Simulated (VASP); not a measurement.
# C (P6/mmm) in VASP: notebook

The runs below take C through single point, relaxation of cell and atoms, with LDA.

Program: VASP 6.6.1. These are calculated values, not measurements. Logs are shortened: lines on timing, memory, paths and dates and some standing lists are left out, and cuts for length are marked.

## (1) The cell of the first run

Symmetry: P6/mmm, No. 191, hexagonal system. Conventional cell: a = 2.426 Å, b = 2.426 Å, c = 3.073 Å, α = 90.00°, β = 90.00°, γ = 120.00°. Within 1.9 Å of C (site symmetry -6m2) lie 3 C at 1.40 Å.

## (2) Single point, LDA

INCAR reads:

```
PREC     = Accurate       # precision mode
ENCUT    = 520            # plane-wave cutoff, eV
EDIFF    = 1E-7           # SCF threshold, eV
ISMEAR   = 0              # smearing method
SIGMA    = 0.1            # smearing width, eV
LREAL    = False          # projectors in reciprocal space
LASPH    = True           # aspherical terms in the spheres
NELM     = 80             # most SCF steps
ALGO     = Normal         # electronic algorithm
ISIF     = 2              # what is computed and relaxed
LWAVE    = False          # write WAVECAR
LCHARG   = False          # write CHGCAR
GGA      = CA             # functional
NBANDS   = 11             # bands
```

KPOINTS reads:

```
regular mesh
0
Gamma
  24 24 14
```

POSCAR reads:

```
C
1.0
    2.4259656097      0.0000000000      0.0000000000
   -1.2129828049      2.1009478467      0.0000000000
    0.0000000000      0.0000000000      3.0733252121
C
2
Direct
    0.3333333333      0.6666666667      0.0000000000
    0.6666666667      0.3333333333      0.0000000000
```

Potentials or basis: VASP PAW LDA potentials, release 64 (C).

Command:

```
$ cat potpaw_LDA.64/C/POTCAR > POTCAR
$ mpirun -np 1 vasp_std > vasp.out
```

OUTCAR:

```text
PREC = Accurate
   ENCUT = 520
   EDIFF = 1E-7
   ISMEAR = 0
   LREAL = False
   LASPH = True
   NELM = 80
   ISIF = 2
   GGA = CA

 ion  position               nearest neighbor table
   1  0.333  0.667  0.000-   2 1.40   2 1.40   2 1.40
   2  0.667  0.333  0.000-   1 1.40   1 1.40   1 1.40

  LATTYP: Found a hexagonal cell.
 ALAT       =     2.4259656097
 C/A-ratio  =     1.2668461580

  Lattice vectors:

 A1 = (   2.4259656097,   0.0000000000,   0.0000000000)
 A2 = (  -1.2129828049,   2.1009478467,   0.0000000000)
 A3 = (   0.0000000000,   0.0000000000,   3.0733252121)

Analysis of symmetry for initial positions (statically):
=====================================================================
 Subroutine PRICEL returns:
 Original cell was already a primitive cell.

 Routine SETGRP: Setting up the symmetry group for a
 hexagonal supercell.

 Subroutine GETGRP returns: Found 24 space group operations
 (whereof 24 operations were pure point group operations)
 out of a pool of 24 trial point group operations.

The static configuration has the point symmetry D_6h.

Analysis of symmetry for dynamics (positions and initial velocities):
=====================================================================
 Subroutine PRICEL returns:
 Original cell was already a primitive cell.

 Routine SETGRP: Setting up the symmetry group for a
 hexagonal supercell.

 Subroutine GETGRP returns: Found 24 space group operations
 (whereof 24 operations were pure point group operations)
 out of a pool of 24 trial point group operations.

The dynamic configuration has the point symmetry D_6h.

 Subroutine INISYM returns: Found 24 space group operations
 (whereof 24 operations are pure point group operations),
 and found     1 'primitive' translations

----------------------------------------------------------------------------------------

                                     Primitive cell

  volume of cell :      15.6642

  direct lattice vectors                    reciprocal lattice vectors
     2.425965610  0.000000000  0.000000000     0.412206997  0.237987821  0.000000000
    -1.212982805  2.100947847  0.000000000     0.000000000  0.475975642  0.000000000
     0.000000000  0.000000000  3.073325212     0.000000000  0.000000000  0.325380469

  length of vectors
     2.425965610  2.425965610  3.073325212     0.475975642  0.475975642  0.325380469

  position of ions in fractional coordinates (direct lattice)
     0.333333333  0.666666667  0.000000000
     0.666666667  0.333333333  0.000000000

  ion indices of the primitive-cell ions
   primitive index   ion index
                 1           1
                 2           2

----------------------------------------------------------------------------------------

 KPOINTS: regular mesh

Automatic generation of k-mesh.
 Grid dimensions read from file:
 generate k-points for:   24   24   14

 Generating k-lattice:

  Cartesian coordinates                     Fractional coordinates (reciprocal lattice)
     0.017175292  0.009916159  0.000000000     0.041666667  0.000000000  0.000000000
     0.000000000  0.019832318  0.000000000     0.000000000  0.041666667  0.000000000
     0.000000000  0.000000000  0.023241462     0.000000000  0.000000000  0.071428571

  Length of vectors
     0.019832318  0.019832318  0.023241462

  Shift w.r.t. Gamma in fractional coordinates (k-lattice)
     0.000000000  0.000000000  0.000000000

 Subroutine IBZKPT returns following result:
 ===========================================

 Found    488 irreducible k-points:

 Following reciprocal coordinates:
            Coordinates               Weight
  0.000000  0.000000  0.000000      1.000000
  0.041667 -0.000000  0.000000      6.000000
  0.083333 -0.000000  0.000000      6.000000
  0.125000 -0.000000  0.000000      6.000000
  0.166667 -0.000000  0.000000      6.000000
  0.208333 -0.000000  0.000000      6.000000
[... 16 lines left out ...]
  0.416667  0.041667  0.000000     12.000000
  0.458333  0.041667  0.000000     12.000000
 [... further k-points ...]
   k-points           NKPTS =    488   k-points in BZ     NKDIM =    488   number of bands    NBANDS=     11
   number of dos      NEDOS =    301   number of ions     NIONS =      2
   total plane-waves  NPLWV =   7776
   dimension x,y,z NGX =    18 NGY =   18 NGZ =   24
   dimension x,y,z NGXF=    36 NGYF=   36 NGZF=   48
   ions per type =               2
   NGX,Y,Z   is equivalent  to a cutoff of  12.33, 12.33, 12.98 a.u.
   NGXF,Y,Z  is equivalent  to a cutoff of  24.67, 24.67, 25.96 a.u.
 SYSTEM =  unknown system
   PREC   = accura    normal or accurate (medium, high low for compatibility)
   ISTART =      0    job   : 0-new  1-cont  2-samecut
   ICHARG =      2    charge: 1-file 2-atom 10-const
   ISPIN  =      1    spin polarized calculation?
   LNONCOLLINEAR =      F non collinear calculations
   LSORBIT =      F    spin-orbit coupling
   LASPH  =      T    aspherical Exc in radial PAW
   ENCUT  =  520.0 eV  38.22 Ry    6.18 a.u.   4.51  4.51  5.71*2*pi/ulx,y,z
   NELM   =     80;   NELMIN=  2; NELMDL= -5     # of ELM steps
   EDIFF  = 0.1E-06   stopping-criterion for ELM
   LREAL  =      F    real-space projection
   EDIFFG = 0.1E-05   stopping-criterion for IOM
   NSW    =      0    number of steps for IOM
   IBRION =     -1    ionic relax: 0-MD 1-quasi-New 2-CG
   NFREE  =      0    steps in history (QN), initial steepest desc. (CG)
   ISIF   =      2    stress and relaxation
   ISYM   =      2    0-nonsym 1-usesym 2-fastsym
   POTIM  = 0.5000    time-step for ionic-motion
   TEBEG  =    0.0;   TEEND  =   0.0 temperature during run
   PSTRESS=    0.0 pullay stress
   NELECT =       8.0000    total number of electrons
   NUPDOWN=      -1.0000    fix difference up-down
   EMIN   =  10.00;   EMAX   =-10.00  energy-range for DOS
   EFERMI =   0.00;   METHOD = LEGACY
   ISMEAR =     0;   SIGMA  =   0.10  broadening in eV -4-tet -1-fermi 0-gaus
   EFERMI_NEDOS =   21; number of points for ismear=-14 and -15
   IALGO  =     38    algorithm
   IMIX   =      4    mixing-type and parameters
     AMIX     =   0.40;   BMIX     =  1.00
     AMIX_MAG =   1.60;   BMIX_MAG =  1.00
  volume/ion in A,a.u.               =       7.83        52.85
  Fermi-wavevector in a.u.,A,eV,Ry     =   1.308585  2.472868 23.298553  1.712395
  Thomas-Fermi vector in A             =   2.439242
   LORBIT       =      0    0 simple, 1 ext, 2 COOP (PROOUT), +10 PAW based schemes
   GGA     = CA    functional components
   LHFCALC =     F    Hartree Fock is set to
   AEXX    =    0.0000 exact exchange contribution
   IVDW    =     0    specifies the selected vdW correction
   LEPSILON=     F    determine dielectric tensor
   LRPA    =     F    only Hartree local field effects (RPA)
 non-spin polarized calculation
 Gauss-broadening in eV      SIGMA  =   0.10
  energy-cutoff  :      520.00
  volume of cell :       15.66
 maximum number of plane-waves:       437
   NGX =  9   NGY =  9   NGZ = 11

 number of electron       8.0000000 magnetization

 Free energy of the ion-electron system (eV)
  ---------------------------------------------------
  ext. energy  EPLUGINS =         0.00000000
  ---------------------------------------------------
  free energy    TOTEN  =       -20.13614497 eV

  energy without entropy =      -20.13560360  energy(sigma->0) =      -20.13587429

 E-fermi :   5.7270     XC(G=0): -11.4064

 val. band max:        5.7246919421   @ k =   0.3333   0.2917   0.1429
 cond. band min:       5.7370724386   @ k =   0.3750   0.2500   0.0714
 fundamental gap:      0.0123804965
 Fermi energy:         5.7269583271

 k-point     1 :       0.0000    0.0000    0.0000
  band No.  band energies     occupation
      1     -14.2328      2.00000
      2      -0.5466      2.00000
      3       2.7262      2.00000
      4       2.7262      2.00000
      5      10.3344      0.00000
      6      14.2532      0.00000
      7      14.2532      0.00000
      8      18.0884      0.00000
      9      19.2407      0.00000
     10      27.8417      0.00000
     11      35.1352      0.00000

 k-point     2 :       0.0417   -0.0000    0.0000
  band No.  band energies     occupation
      1     -14.1901      2.00000
      2      -0.4980      2.00000
      3       2.5549      2.00000
      4       2.6314      2.00000
      5      10.3826      0.00000
      6      14.2764      0.00000
      7      14.4409      0.00000
      8      17.9521      0.00000
      9      19.2979      0.00000
     10      27.9761      0.00000
     11      34.8717      0.00000

 k-point     3 :       0.0833   -0.0000    0.0000
  band No.  band energies     occupation
      1     -14.0621      2.00000
      2      -0.3524      2.00000
      3       2.0661      2.00000
      4       2.3672      2.00000
      5      10.5278      0.00000
      6      14.3217      0.00000
      7      14.9827      0.00000
      8      17.5556      0.00000
      9      19.4776      0.00000
     10      28.3502      0.00000
     11      34.0355      0.00000

 k-point     4 :       0.1250   -0.0000    0.0000
  band No.  band energies     occupation
      1     -13.8492      2.00000
      2      -0.1111      2.00000
      3       1.3219      2.00000
      4       1.9821      2.00000
      5      10.7714      0.00000
      6      14.3391      0.00000
      7      15.8263      0.00000
      8      16.9300      0.00000
      9      19.7875      0.00000
     10      28.8724      0.00000
     11      32.8465      0.00000
[... 239 lines left out ...]
 k-point    22 :       0.3750    0.0417    0.0000
  band No.  band energies     occupation
      1     -10.4404      2.00000
      2      -5.6635      2.00000
      3      -0.6993      2.00000
      4       3.4618      2.00000
      5      10.3370      0.00000
      6      13.5729      0.00000
      7      14.9135      0.00000
      8      19.7961      0.00000
      9      24.6064      0.00000
     10      26.5226      0.00000
     11      28.8339      0.00000

 k-point    23 :       0.4167    0.0417    0.0000
  band No.  band energies     occupation
      1      -9.6467      2.00000
      2      -6.7013      2.00000
      3      -0.8678      2.00000
      4       4.0919      2.00000
      5       9.4812      0.00000
      6      13.5252      0.00000
      7      15.8141      0.00000
      8      18.8603      0.00000
      9      25.6508      0.00000
     10      26.1964      0.00000
     11      29.3179      0.00000

 k-point    24 :       0.4583    0.0417    0.0000
  band No.  band energies     occupation
      1      -8.8501      2.00000
      2      -7.6214      2.00000
      3      -0.9528      2.00000
      4       4.5076      2.00000
      5       8.9501      0.00000
      6      13.4926      0.00000
      7      16.7997      0.00000
      8      17.8347      0.00000
      9      26.0339      0.00000
     10      26.2731      0.00000
     11      29.6785      0.00000

 [... further k-points ...]

------------------------ aborting loop because EDIFF is reached ----------------------------------------

  FORCE on cell =-STRESS in cart. coord.  units (eV):
  Direction    XX          YY          ZZ          XY          YZ          ZX
  --------------------------------------------------------------------------------------
  -------------------------------------------------------------------------------------
  Total        1.1143790      1.1143790      0.9649818     -0.0000000     -0.0000000      0.0000000
  in kB      113.9816825    113.9816825     98.7009355     -0.0000000     -0.0000000      0.0000000
  external PRESSURE =     108.8881002 kB  Pullay stress =       0.0000000 kB

 VOLUME and BASIS-vectors are now :
 -----------------------------------------------------------------------------
  energy-cutoff  :      520.00
  volume of cell :       15.66
      direct lattice vectors                 reciprocal lattice vectors
     2.425965610  0.000000000  0.000000000     0.412206997  0.237987821  0.000000000
    -1.212982805  2.100947847  0.000000000     0.000000000  0.475975642  0.000000000
     0.000000000  0.000000000  3.073325212     0.000000000  0.000000000  0.325380469

 POSITION                                       TOTAL-FORCE (eV/Angst)
 -----------------------------------------------------------------------------------
     -0.00000      1.40063      0.00000         0.000000     -0.000000     -0.000000
      1.21298      0.70032      0.00000        -0.000000      0.000000      0.000000
 -----------------------------------------------------------------------------------
    total drift:                                0.000000     -0.000000      0.000000

  FREE ENERGIE OF THE ION-ELECTRON SYSTEM (eV)
  ---------------------------------------------------
  free  energy   TOTEN  =       -20.1361449678 eV

  energy  without entropy=      -20.1356036030  energy(sigma->0) =      -20.13587429
```

Wall time 84 s (1 thread of Intel Xeon 8259CL, shared host); peak memory 0.17 GiB.

What came out:

| Property | Result |
| --- | --- |
| Free energy | -20.1361 eV |
| Pressure | 10.9 GPa |
| Band gap on the k mesh | zero (bands 4 and 5 overlap by 2.23 eV) |

Stress tensor (GPa, compression positive):
```
11.40  0.00  0.00
 0.00 11.40  0.00
 0.00  0.00  9.87
```

Levels at points of the mesh, in eV from the Fermi level:
```csv
k point,band 2,band 3,band 4,band 5,band 6,band 7
"(0.00, 0.00, 0.00)",-6.27,-3.00,-3.00,4.61,8.53,8.53
"(0.50, 0.00, 0.00)",-13.61,-6.55,-1.20,3.17,7.58,11.53
"(0.00, 0.00, 0.50)",-9.38,-2.92,-2.92,8.74,8.74,11.55
"(0.50, 0.00, 0.50)",-13.24,-6.43,-3.57,0.35,8.35,13.48
```

Caveat: the cell stands under pressure.

## (3) Relaxation of cell and atoms, LDA, target pressure 2 GPa, at which the enthalpy is minimised

This run uses another cell than the first one.

INCAR reads:

```
SYSTEM = C
PREC = Accurate ; ENCUT = 600
EDIFF = 1E-6 ; ISMEAR = 0
SIGMA = 0.1 ; LREAL = .FALSE.
LASPH = .TRUE. ; NELM = 100
ALGO = Normal ; ISIF = 3
LWAVE = .FALSE. ; LCHARG = .FALSE.
IBRION = 2 ; NSW = 70
EDIFFG = -0.008 ; PSTRESS = 20.0
```

KPOINTS reads:

```
Automatic mesh
0
G
  18 18 6
  0 0 0
```

POSCAR reads:

```
C
1.0
    2.4290976738      0.0000000000      0.0000000000
   -1.2145488369      2.1036602938      0.0000000000
    0.0000000000      0.0000000000      8.4710681407
C
2
Direct
    0.3333333333      0.6666666667      0.0000000000
    0.6666666667      0.3333333333      0.0000000000
```

Potentials or basis: VASP PAW LDA potentials, release 64 (C).

Command:

```
$ cat potpaw_LDA.64/C/POTCAR > POTCAR
$ mpirun -np 1 vasp_std > vasp.out
```

Run time: 15 min. Hardware: 1 thread of Intel Xeon 8259CL, shared host; peak memory 0.18 GiB.

It converged, with:

* Free energy: -20.2205 eV
* Relaxed volume: 8.74 Å³/atom
* Relaxed cell: a = 2.441 Å, b = 2.441 Å, c = 3.385 Å, α = 90.00°, β = 90.00°, γ = 120.00°
* Space group after relaxing (to 0.1 Å): P6/mmm (No. 191)
* Energy change on relaxing (the run minimises the enthalpy): -23.6 meV/atom
* Ionic steps: 17
* Band gap on the k mesh: zero (bands 4 and 5 overlap by 1.31 eV)

Step by step:
| step | energy change (eV) | largest force (eV/Å) | pressure (GPa) | volume (Å³) |
| --- | --- | --- | --- | --- |
| 1 | 0.0000 | 0.0000 | 2.38 | 43.29 |
| 2 | -0.0055 | 0.0000 | -1.33 | 43.60 |
| 3 | -0.0070 | 0.0000 | 0.32 | 43.46 |
| 4 | -0.0077 | 0.0000 | 0.29 | 42.83 |
| 5 | -0.0099 | 0.0000 | 0.19 | 40.94 |
| 6 | -0.0139 | 0.0000 | 0.01 | 37.15 |
| 7 | -0.0192 | 0.0000 | -0.47 | 29.54 |
| 8 | 0.2156 | 0.0000 | 5.44 | 14.24 |
| 9 | -0.0211 | 0.0000 | -0.67 | 27.42 |
| 10 | -0.0427 | 0.0000 | -1.63 | 20.84 |
| 11 | -0.0455 | 0.0000 | -1.51 | 17.54 |
| 12 | 0.7420 | 0.0000 | 87.12 | 14.41 |
| 13 | -0.0458 | 0.0000 | 1.58 | 17.37 |
| 14 | -0.0456 | 0.0000 | 2.00 | 17.35 |
| 15 | -0.0455 | 0.0000 | 2.05 | 17.35 |
| 16 | -0.0469 | 0.0000 | 2.06 | 17.44 |
| 17 | -0.0472 | 0.0000 | 2.02 | 17.47 |

Final structure:
```xyz
2
Lattice="2.4412 0.0000 0.0000 -1.2206 2.1142 0.0000 0.0000 0.0000 3.3849" Properties=species:S:1:pos:R:3 pbc="T T T"
C     0.0000    1.4094    0.0000
C     1.2206    0.7047    0.0000
```

Levels at points of the mesh, in eV from the Fermi level:
| k point | band 1 | band 2 | band 3 | band 4 | band 5 | band 6 | band 7 | band 8 |
| --- | --- | --- | --- | --- | --- | --- | --- | --- |
| (0.00, 0.00, 0.00) | -19.69 | -6.83 | -3.04 | -3.04 | 3.65 | 8.41 | 8.41 | 11.88 |
| (0.50, 0.00, 0.00) | -14.24 | -13.43 | -6.51 | -1.71 | 2.56 | 7.54 | 10.83 | 10.95 |
| (0.00, 0.00, 0.50) | -19.39 | -8.79 | -3.01 | -3.01 | 8.51 | 8.51 | 9.77 | 17.51 |
| (0.50, 0.00, 0.50) | -14.02 | -13.26 | -6.46 | -3.12 | 0.76 | 7.94 | 13.00 | 16.84 |

Caveat: the cell is relaxed towards a set pressure, so the run minimises the enthalpy, not the energy; the volume moved by over 15 % at a fixed basis, so the end points are rough; there is no dipole correction, which matters where the two faces differ; the relaxation moved the vacuum too, so the length across it says nothing of the material.

## (4) Relaxation of cell and atoms, LDA, target pressure 5 GPa, at which the enthalpy is minimised

This run uses another cell than the first one, of 8.07 Å³/atom.

INCAR reads:

```
  ALGO = Normal
  EDIFF = 1E-6
  EDIFFG = -0.008
  ENCUT = 600
  GGA = CA
  IBRION = 2
  ISIF = 3
  ISMEAR = 0
  LASPH = T
  LCHARG = F
  LREAL = F
  LWAVE = F
  NELM = 80
  NSW = 70
  PREC = Accurate
  PSTRESS = 50.0
  SIGMA = 0.1
```

KPOINTS reads:

```
k-points
0
Gamma
  24 24 12
```

POSCAR reads:

```
C
1.0
    2.3760988330      0.0000000000      0.0000000000
   -1.1880494165      2.0577619513      0.0000000000
    0.0000000000      0.0000000000      3.3014549638
C
2
Direct
    0.3333333333      0.6666666667      0.0000000000
    0.6666666667      0.3333333333      0.0000000000
```

Command:

```
$ cat potpaw_LDA.64/C/POTCAR > POTCAR
$ mpirun -np 1 vasp_std > vasp.out
```

It took 8.3 min on 1 thread of Intel Xeon 8259CL, shared host; peak memory 0.16 GiB.

Results (log left out):

* Free energy: -20.1803 eV
* Relaxed volume: 8.24 Å³/atom
* Relaxed cell: a = 2.436 Å, b = 2.436 Å, c = 3.208 Å, α = 90.00°, β = 90.00°, γ = 120.00°
* Space group after relaxing (to 0.1 Å): P6/mmm (No. 191)
* Energy change on relaxing (the run minimises the enthalpy): -53.5 meV/atom
* Ionic steps: 12
* Pressure after relaxing: 5.0 GPa
* Band gap on the k mesh: zero (bands 4 and 5 overlap by 1.78 eV)

The path:
```tsv
step	energy change (eV)	largest force (eV/Å)	pressure (GPa)	volume (Å³)
1	0.0000	0.0000	29.29	16.14
2	0.3188	0.0000	-38.53	19.12
3	-0.1196	0.0000	2.77	17.00
4	-0.1184	0.0000	4.21	16.95
5	-0.1179	0.0000	4.66	16.93
6	-0.1165	0.0000	4.73	16.86
7	-0.1116	0.0000	4.97	16.65
8	-0.0979	0.0000	5.59	16.23
9	-0.1070	0.0000	5.21	16.49
10	-0.1067	0.0000	5.22	16.48
11	-0.1081	0.0000	3.84	16.53
12	-0.1070	0.0000	4.99	16.49
```

Final structure:
```xyz
2
Lattice="2.4361 0.0000 0.0000 -1.2180 2.1097 0.0000 0.0000 0.0000 3.2082" Properties=species:S:1:pos:R:3 pbc="T T T"
C     0.0000    1.4065    0.0000
C     1.2180    0.7032    3.2082
```

Levels at points of the mesh, in eV from the Fermi level:
```tsv
k point	band 1	band 2	band 3	band 4	band 5	band 6	band 7	band 8
(0.00, 0.00, 0.00)	-19.80	-6.52	-3.02	-3.02	4.15	8.45	8.45	12.08
(0.50, 0.00, 0.00)	-14.30	-13.50	-6.52	-1.44	2.87	7.54	11.17	11.27
(0.00, 0.00, 0.50)	-19.35	-9.07	-2.96	-2.96	8.60	8.60	11.15	11.49
(0.50, 0.00, 0.50)	-13.97	-13.23	-6.44	-3.34	0.55	8.11	13.25	18.16
```

Caveat: the cell is relaxed towards a set pressure, so the run minimises the enthalpy, not the energy.

(Part 1 of 2 ends here.)

The gap in the log of VASP goes by the Fermi energy; the results here count the filled bands.